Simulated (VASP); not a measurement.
# W (C2/m) in VASP: notebook

The runs below take W through single point, with LDA.

Everything below comes from runs of VASP 6.6.1. Logs are shortened: lines on timing, memory, paths and dates and some standing lists are left out, and cuts for length are marked.

## 1. The cell of the first run

It takes space group C2/m (No. 12, monoclinic). Conventional cell: a = 3.973 Å, b = 3.973 Å, c = 3.973 Å, α = 90.00°, β = 90.00°, γ = 90.00°. W (site symmetry m) has 12 W at 2.57 to 3.06 Å within 3.4 Å.

## 2. Single point, LDA (atoms displaced along several vibrational modes)

INCAR reads:

```
SYSTEM = W
PREC = Accurate
ENCUT = 520
EDIFF = 1E-6
ISMEAR = 0
SIGMA = 0.15
LREAL = .False.
LASPH = .True.
NELM = 80
ALGO = Fast
ISIF = 2
LWAVE = .False.
LCHARG = .True.
GGA = CA
LELF = .True.
LVHAR = .True.
NBANDS = 21
```

KPOINTS reads:

```
regular mesh
0
Gamma
  16 16 12
  0 0 0
```

POSCAR reads:

```
W
1.0
    0.0000000000     -1.9862702900     -1.9862702900
    0.0000000000      1.9862702900     -1.9862702900
    3.9725405800      0.0000000000      0.0000000000
W
2
Direct
    0.5406792572      0.4593207428      0.4965764982
   -0.0406792572      0.0406792572      0.0034235018
```

Potentials or basis: VASP PAW LDA potentials, release 64 (W_sv).

On the command line:

```bash
$ cat potpaw_LDA.64/W_sv/POTCAR > POTCAR
$ mpirun -np 1 vasp_std > vasp.out
```

OUTCAR:

```text
SYSTEM = W
   PREC = Accurate
   ENCUT = 520
   EDIFF = 1E-6
   ISMEAR = 0
   LREAL = .False.
   LASPH = .True.
   NELM = 80
   ISIF = 2
   GGA = CA

 ion  position               nearest neighbor table
   1  0.541  0.459  0.497-   2 2.57   2 2.61   2 2.81   2 2.81   2 2.85   2 2.85   2 3.03   2 3.06

   2  0.959  0.041  0.003-   1 2.57   1 2.61   1 2.81   1 2.81   1 2.85   1 2.85   1 3.03   1 3.06

  LATTYP: Found a simple tetragonal cell.
 ALAT       =     2.8090103827
 C/A-ratio  =     1.4142135624

  Lattice vectors:

 A1 = (   0.0000000000,  -1.9862702900,  -1.9862702900)
 A2 = (   0.0000000000,   1.9862702900,  -1.9862702900)
 A3 = (   3.9725405800,   0.0000000000,   0.0000000000)

Analysis of symmetry for initial positions (statically):
=====================================================================
 Subroutine PRICEL returns:
 Original cell was already a primitive cell.

 Routine SETGRP: Setting up the symmetry group for a
 simple tetragonal supercell.

 Subroutine GETGRP returns: Found  4 space group operations
 (whereof  2 operations were pure point group operations)
 out of a pool of 16 trial point group operations.

The static configuration has the point symmetry C_1h.
 The point group associated with its full space group is C_2h.

Analysis of symmetry for dynamics (positions and initial velocities):
=====================================================================
 Subroutine PRICEL returns:
 Original cell was already a primitive cell.

 Routine SETGRP: Setting up the symmetry group for a
 simple tetragonal supercell.

 Subroutine GETGRP returns: Found  4 space group operations
 (whereof  2 operations were pure point group operations)
 out of a pool of 16 trial point group operations.

The dynamic configuration has the point symmetry C_1h.
 The point group associated with its full space group is C_2h.

 Subroutine INISYM returns: Found  4 space group operations
 (whereof  2 operations are pure point group operations),
 and found     1 'primitive' translations

----------------------------------------------------------------------------------------

                                     Primitive cell

  volume of cell :      31.3455

  direct lattice vectors                    reciprocal lattice vectors
     0.000000000 -1.986270290 -1.986270290     0.000000000 -0.251728077 -0.251728077
     0.000000000  1.986270290 -1.986270290     0.000000000  0.251728077 -0.251728077
     3.972540580  0.000000000  0.000000000     0.251728077  0.000000000  0.000000000

  length of vectors
     2.809010383  2.809010383  3.972540580     0.355997260  0.355997260  0.251728077

  position of ions in fractional coordinates (direct lattice)
     0.540679257  0.459320743  0.496576498
     0.959320743  0.040679257  0.003423502

  ion indices of the primitive-cell ions
   primitive index   ion index
                 1           1
                 2           2

----------------------------------------------------------------------------------------

 KPOINTS: regular mesh

Automatic generation of k-mesh.
 Grid dimensions read from file:
 generate k-points for:   16   16   12

 Generating k-lattice:

  Cartesian coordinates                     Fractional coordinates (reciprocal lattice)
     0.000000000 -0.015733005 -0.015733005     0.062500000  0.000000000  0.000000000
     0.000000000  0.015733005 -0.015733005     0.000000000  0.062500000  0.000000000
     0.020977340  0.000000000  0.000000000     0.000000000  0.000000000  0.083333333

  Length of vectors
     0.022249829  0.022249829  0.020977340

  Shift w.r.t. Gamma in fractional coordinates (k-lattice)
     0.000000000  0.000000000  0.000000000

 Subroutine IBZKPT returns following result:
 ===========================================

 Found    826 irreducible k-points:

 Following reciprocal coordinates:
            Coordinates               Weight
  0.000000  0.000000  0.000000      1.000000
  0.062500  0.000000  0.000000      4.000000
  0.125000  0.000000  0.000000      4.000000
  0.187500  0.000000  0.000000      4.000000
  0.250000  0.000000  0.000000      4.000000
  0.312500  0.000000  0.000000      4.000000
[... 16 lines left out ...]
 -0.062500  0.437500  0.000000      4.000000
  0.500000  0.062500  0.000000      4.000000
 [... further k-points ...]
   k-points           NKPTS =    826   k-points in BZ     NKDIM =    826   number of bands    NBANDS=     21
   number of dos      NEDOS =    301   number of ions     NIONS =      2
   total plane-waves  NPLWV =  17280
   dimension x,y,z NGX =    24 NGY =   24 NGZ =   30
   dimension x,y,z NGXF=    48 NGYF=   48 NGZF=   60
   ions per type =               2
   NGX,Y,Z   is equivalent  to a cutoff of  14.20, 14.20, 12.55 a.u.
   NGXF,Y,Z  is equivalent  to a cutoff of  28.41, 28.41, 25.11 a.u.
 SYSTEM =  W
   PREC   = accura    normal or accurate (medium, high low for compatibility)
   ISTART =      0    job   : 0-new  1-cont  2-samecut
   ICHARG =      2    charge: 1-file 2-atom 10-const
   ISPIN  =      1    spin polarized calculation?
   LNONCOLLINEAR =      F non collinear calculations
   LSORBIT =      F    spin-orbit coupling
   LASPH  =      T    aspherical Exc in radial PAW
   ENCUT  =  520.0 eV  38.22 Ry    6.18 a.u.   5.22  5.22  7.39*2*pi/ulx,y,z
   NELM   =     80;   NELMIN=  2; NELMDL= -5     # of ELM steps
   EDIFF  = 0.1E-05   stopping-criterion for ELM
   LREAL  =      F    real-space projection
   EDIFFG = 0.1E-04   stopping-criterion for IOM
   NSW    =      0    number of steps for IOM
   IBRION =     -1    ionic relax: 0-MD 1-quasi-New 2-CG
   NFREE  =      0    steps in history (QN), initial steepest desc. (CG)
   ISIF   =      2    stress and relaxation
   ISYM   =      2    0-nonsym 1-usesym 2-fastsym
   POTIM  = 0.5000    time-step for ionic-motion
   TEBEG  =    0.0;   TEEND  =   0.0 temperature during run
   PSTRESS=    0.0 pullay stress
   NELECT =      28.0000    total number of electrons
   NUPDOWN=      -1.0000    fix difference up-down
   EMIN   =  10.00;   EMAX   =-10.00  energy-range for DOS
   EFERMI =   0.00;   METHOD = LEGACY
   ISMEAR =     0;   SIGMA  =   0.15  broadening in eV -4-tet -1-fermi 0-gaus
   EFERMI_NEDOS =   21; number of points for ismear=-14 and -15
   IALGO  =     68    algorithm
   IMIX   =      4    mixing-type and parameters
     AMIX     =   0.40;   BMIX     =  1.00
     AMIX_MAG =   1.60;   BMIX_MAG =  1.00
  volume/ion in A,a.u.               =      15.67       105.76
  Fermi-wavevector in a.u.,A,eV,Ry     =   1.576652  2.979440 33.821789  2.485831
  Thomas-Fermi vector in A             =   2.677453
   LORBIT       =      0    0 simple, 1 ext, 2 COOP (PROOUT), +10 PAW based schemes
   GGA     = CA    functional components
   LHFCALC =     F    Hartree Fock is set to
   AEXX    =    0.0000 exact exchange contribution
   IVDW    =     0    specifies the selected vdW correction
   LEPSILON=     F    determine dielectric tensor
   LRPA    =     F    only Hartree local field effects (RPA)
 non-spin polarized calculation
 RMM-DIIS sequential band-by-band and
 Gauss-broadening in eV      SIGMA  =   0.15
  energy-cutoff  :      520.00
  volume of cell :       31.35
 maximum number of plane-waves:       888
 NGX is ok and might be reduce to    24

 number of electron      28.0000003 magnetization

 Free energy of the ion-electron system (eV)
  ---------------------------------------------------
  ext. energy  EPLUGINS =         0.00000000
  ---------------------------------------------------
  free energy    TOTEN  =       -27.03226865 eV

  energy without entropy =      -27.00896316  energy(sigma->0) =      -27.02061591

 E-fermi :  11.0578     XC(G=0): -13.8528

 val. band max:       11.0564622707   @ k =   0.0625  -0.3750   0.1667
 cond. band min:      11.0593952519   @ k =   0.0625   0.0625   0.1667
 fundamental gap:      0.0029329811
 Fermi energy:        11.0578242691

 k-point     1 :       0.0000    0.0000    0.0000
  band No.  band energies     occupation
      1     -62.0871      2.00000
      2     -61.8676      2.00000
      3     -27.2733      2.00000
      4     -26.4231      2.00000
      5     -26.3650      2.00000
      6     -25.9675      2.00000
[... 13 lines left out ...]
     20      17.2010      0.00000
     21      23.8656      0.00000

 k-point     2 :       0.0625    0.0000    0.0000
  band No.  band energies     occupation
      1     -62.0838      2.00000
      2     -61.8675      2.00000
      3     -27.2599      2.00000
      4     -26.4372      2.00000
      5     -26.3717      2.00000
      6     -25.9869      2.00000
[... 13 lines left out ...]
     20      17.5999      0.00000
     21      23.0122      0.00000

 k-point     3 :       0.1250    0.0000    0.0000
  band No.  band energies     occupation
      1     -62.0742      2.00000
      2     -61.8673      2.00000
      3     -27.2206      2.00000
      4     -26.4980      2.00000
      5     -26.3695      2.00000
      6     -26.0617      2.00000
[... 13 lines left out ...]
     20      18.7572      0.00000
     21      21.7450      0.00000

 k-point     4 :       0.1875    0.0000    0.0000
  band No.  band energies     occupation
      1     -62.0594      2.00000
      2     -61.8675      2.00000
      3     -27.1584      2.00000
      4     -26.5979      2.00000
      5     -26.3628      2.00000
      6     -26.1832      2.00000
[... 13 lines left out ...]
     20      20.2140      0.00000
     21      20.5507      0.00000

 k-point     5 :       0.2500    0.0000    0.0000
  band No.  band energies     occupation
      1     -62.0410      2.00000
      2     -61.8685      2.00000
      3     -27.0786      2.00000
      4     -26.7118      2.00000
      5     -26.4245      2.00000
      6     -26.2587      2.00000
[... 13 lines left out ...]
     20      19.6022      0.00000
     21      21.7707      0.00000

 k-point     6 :       0.3125    0.0000    0.0000
  band No.  band energies     occupation
      1     -62.0212      2.00000
      2     -61.8709      2.00000
      3     -26.9901      2.00000
      4     -26.8170      2.00000
      5     -26.5752      2.00000
      6     -26.2450      2.00000
[... 13 lines left out ...]
     20      19.0476      0.00000
     21      23.3394      0.00000

 k-point     7 :       0.3750    0.0000    0.0000
  band No.  band energies     occupation
      1     -62.0030      2.00000
      2     -61.8743      2.00000
      3     -26.9193      2.00000
      4     -26.8822      2.00000
      5     -26.7204      2.00000
      6     -26.2160      2.00000
[... 13 lines left out ...]
     20      18.9195      0.00000
     21      23.5321      0.00000
[... 291 lines left out ...]
      1     -62.0006      2.00000
      2     -61.8734      2.00000
      3     -26.9180      2.00000
      4     -26.8799      2.00000
      5     -26.7240      2.00000
      6     -26.2386      2.00000
[... 13 lines left out ...]
     20      19.0022      0.00000
     21      23.6753      0.00000

 k-point    21 :      -0.0625    0.3750    0.0000
  band No.  band energies     occupation
      1     -62.0003      2.00000
      2     -61.8737      2.00000
      3     -26.9134      2.00000
      4     -26.8791      2.00000
      5     -26.7284      2.00000
      6     -26.2279      2.00000
[... 13 lines left out ...]
     20      19.0702      0.00000
     21      23.4719      0.00000

 k-point    22 :       0.4375    0.0625    0.0000
  band No.  band energies     occupation
      1     -61.9873      2.00000
      2     -61.8769      2.00000
      3     -26.9436      2.00000
      4     -26.8708      2.00000
      5     -26.7905      2.00000
      6     -26.2125      2.00000
[... 13 lines left out ...]
     20      18.9817      0.00000
     21      23.1116      0.00000

 k-point    23 :      -0.0625    0.4375    0.0000
  band No.  band energies     occupation
      1     -61.9871      2.00000
      2     -61.8770      2.00000
      3     -26.9396      2.00000
      4     -26.8741      2.00000
      5     -26.7899      2.00000
      6     -26.2072      2.00000
[... 13 lines left out ...]
     20      19.0279      0.00000
     21      23.0293      0.00000

 k-point    24 :       0.5000    0.0625    0.0000
  band No.  band energies     occupation
      1     -61.9822      2.00000
      2     -61.8785      2.00000
      3     -26.9380      2.00000
      4     -26.9165      2.00000
      5     -26.7757      2.00000
      6     -26.2007      2.00000
[... 13 lines left out ...]
     20      18.9022      0.00000
     21      22.9096      0.00000

 [... further k-points ...]

------------------------ aborting loop because EDIFF is reached ----------------------------------------

  FORCE on cell =-STRESS in cart. coord.  units (eV):
  Direction    XX          YY          ZZ          XY          YZ          ZX
  --------------------------------------------------------------------------------------
  -------------------------------------------------------------------------------------
  Total        2.5755207      0.2345163      2.0066611     -0.2024102      0.0000000      0.0000000
  in kB      131.6438566     11.9869447    102.5674536    -10.3458939      0.0000000      0.0000000
  external PRESSURE =      82.0660849 kB  Pullay stress =       0.0000000 kB

 VOLUME and BASIS-vectors are now :
 -----------------------------------------------------------------------------
  energy-cutoff  :      520.00
  volume of cell :       31.35
      direct lattice vectors                 reciprocal lattice vectors
     0.000000000 -1.986270290 -1.986270290     0.000000000 -0.251728077 -0.251728077
     0.000000000  1.986270290 -1.986270290     0.000000000  0.251728077 -0.251728077
     3.972540580  0.000000000  0.000000000     0.251728077  0.000000000  0.000000000

 POSITION                                       TOTAL-FORCE (eV/Angst)
 -----------------------------------------------------------------------------------
      1.97267     -0.16160     -1.98627         0.358533      1.241561      0.000000
      0.01360     -1.82467     -1.98627        -0.358533     -1.241561      0.000000
 -----------------------------------------------------------------------------------
    total drift:                               -0.000000      0.000000     -0.000000

  FREE ENERGIE OF THE ION-ELECTRON SYSTEM (eV)
  ---------------------------------------------------
  free  energy   TOTEN  =       -27.0322686525 eV

  energy  without entropy=      -27.0089631581  energy(sigma->0) =      -27.02061591
```

It took 11 min on 1 thread of Intel Xeon 8259CL, shared host; peak memory 0.5 GiB.

What came out:

```
Free energy            : -27.0323 eV
Pressure               : 8.2 GPa
Largest force          : 1.292 eV/Å
Band gap on the k mesh : zero (bands 14 and 15 overlap by 3.82 eV)
```

Forces on the atoms (eV/Å):
```
W    0.359  1.242  0.000
W   -0.359 -1.242  0.000
```

Levels at points of the mesh, in eV from the Fermi level:
```tsv
k point	band 10	band 11	band 12	band 13	band 14	band 15	band 16	band 17	band 18	band 19
(0.00, 0.00, 0.00)	-5.81	-4.72	-1.10	-0.75	-0.35	2.15	3.00	3.52	4.89	4.92
(0.50, 0.00, 0.00)	-3.88	-2.93	-2.69	-1.65	-1.45	0.82	1.38	1.59	3.62	6.18
(0.50, 0.50, 0.00)	-5.71	-4.89	-4.60	2.41	3.42	4.99	5.12	5.87	6.11	6.29
(0.00, 0.00, 0.50)	-6.10	-3.58	-3.40	-0.73	-0.45	1.89	1.97	2.12	2.24	4.06
(0.50, 0.00, 0.50)	-5.79	-1.35	-1.34	-0.64	-0.59	0.97	0.99	4.59	4.64	5.49
(0.50, 0.50, 0.50)	-4.30	-2.21	-2.07	-2.06	-1.93	1.75	1.79	6.07	6.11	9.39
```

Caveat: the cell differs from its parent crystal (atoms displaced along several vibrational modes); the stress differs along the axes, from 1 to 13 GPa; spin-orbit coupling is left out, which moves the levels of the heavy elements; forces of over 1 eV/Å act on the atoms, so gaps and moduli don't describe the material at rest.

## 3. Single point, LDA (atoms displaced along several vibrational modes)

INCAR reads:

```
PREC = Accurate ; ENCUT = 520
EDIFF = 1E-6 ; ISMEAR = 0
SIGMA = 0.15 ; LREAL = F
LASPH = T ; NELM = 60
ALGO = Fast ; ISIF = 2
LWAVE = F ; LCHARG = F
NBANDS = 21
```

KPOINTS reads:

```
Automatic mesh
0
Gamma
  16 16 12
```

POSCAR reads:

```
W
1.0
    0.0000000000     -1.9862702900     -1.9862702900
    0.0000000000      1.9862702900     -1.9862702900
    3.9725405800      0.0000000000      0.0000000000
W
2
Direct
    0.5203396286      0.4796603714      0.4897294945
   -0.0203396286      0.0203396286      0.0102705055
```

Potentials or basis: VASP PAW LDA potentials, release 64 (W_sv).

On the command line:

```bash
$ cat potpaw_LDA.64/W_sv/POTCAR > POTCAR
$ mpirun -np 1 vasp_std > vasp.out
```

Wall time 9.5 min (1 thread of Intel Xeon 8259CL, shared host); peak memory 0.5 GiB.

Results (log left out):

```
Free energy            : -27.1355 eV
Pressure               : 4.4 GPa
Largest force          : 1.329 eV/Å
Band gap on the k mesh : zero (bands 14 and 15 overlap by 3.95 eV)
```

Forces on the atoms (eV/Å):
```
W    1.204  0.562  0.000
W   -1.204 -0.562  0.000
```

Stress tensor (GPa, compression positive):
```
 3.42 -2.64  0.00
-2.64  3.10  0.00
 0.00  0.00  6.63
```

Levels at points of the mesh, in eV from the Fermi level:
| k point | band 12 | band 13 | band 14 | band 15 | band 16 | band 17 |
| --- | --- | --- | --- | --- | --- | --- |
| (0.00, 0.00, 0.00) | -0.80 | -0.69 | -0.54 | 2.35 | 2.69 | 3.72 |
| (0.50, 0.00, 0.00) | -2.20 | -2.08 | -1.43 | 0.71 | 0.89 | 1.98 |
| (0.50, 0.50, 0.00) | -4.76 | 3.08 | 3.45 | 5.20 | 5.75 | 5.78 |
| (0.00, 0.00, 0.50) | -2.94 | -0.78 | 0.22 | 1.53 | 1.55 | 1.93 |
| (0.50, 0.00, 0.50) | -1.04 | -0.87 | -0.79 | 0.94 | 0.96 | 5.10 |
| (0.50, 0.50, 0.50) | -2.26 | -1.88 | -1.83 | 1.42 | 1.45 | 6.11 |

Caveat: the cell differs from its parent crystal (atoms displaced along several vibrational modes); the cell stands under pressure; spin-orbit coupling is left out, which moves the levels of the heavy elements; forces of over 1 eV/Å act on the atoms, so gaps and moduli don't describe the material at rest.
